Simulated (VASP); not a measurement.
A run of VASP 6.6.1:

Contents of INCAR:

```
PREC = Accurate ; ENCUT = 400
EDIFF = 1E-6 ; ISMEAR = -1
SIGMA = 0.05 ; LREAL = Auto
LASPH = True ; NELM = 120
ALGO = Normal ; ISIF = 2
LWAVE = False ; LCHARG = True
GGA = PE ; IVDW = 12
LELF = True ; LVHAR = True
NBANDS = 70 ; ISYM = -1
GGA_COMPAT = False
```

KPOINTS

```
explicit points
1
Reciprocal
  0.25000000   0.25000000   0.25000000 1
```

File POSCAR:

```
Hf2Se3S3
1.0
    7.3673110000     -0.0439010000     -0.0180960000
   -0.0439010000      7.5102110000     -0.0415870000
   -0.0180960000     -0.0415870000      7.3739650000
Hf Se S
4 6 6
Direct
    0.0189959288      0.6274751691      1.0005044179
    0.4723930827      0.7194320215      0.5643771627
    0.4652625728      0.8637093102      0.0259376700
    0.8788026658      0.2294358437      0.2044696932
    0.6472409380      0.1600695435      0.9596633947
    0.1415063639      0.3096699762      0.9650513590
    0.6091006713      0.9797193089      0.3715969458
    0.7476952500      0.7990153003      0.7861333682
    0.4540698517      0.3939463325      0.4125317782
    1.0111212354      0.1690291621      0.5348171120
    0.2940862993      0.6600678689      0.2623004080
    0.2246111934      0.8045709642      0.7708911362
    0.5788913965      0.5579333476      0.8587600284
    0.2376262823      0.3360374235      0.6204324096
    0.8167642539      0.5483463110      0.2517308184
    0.1281351244      0.9312886573      0.1331680086
```

Potentials or basis: VASP PAW PBE potentials, release 64 (Hf_pv, Se, S).

The run is started by

```console
$ cat potpaw_PBE.64/Hf_pv/POTCAR potpaw_PBE.64/Se/POTCAR potpaw_PBE.64/S/POTCAR > POTCAR
$ mpirun -np 1 vasp_std > vasp.out
```

Hardware: 1 thread of Intel Xeon 8259CL (shared host).

**Question.** How long does it take, and how much memory?

**Answer.** Wall time 96 s on 1 thread of Intel Xeon 8259CL (shared host), peak memory 0.32 GiB. Counts: scf iterations 16, k points 1.
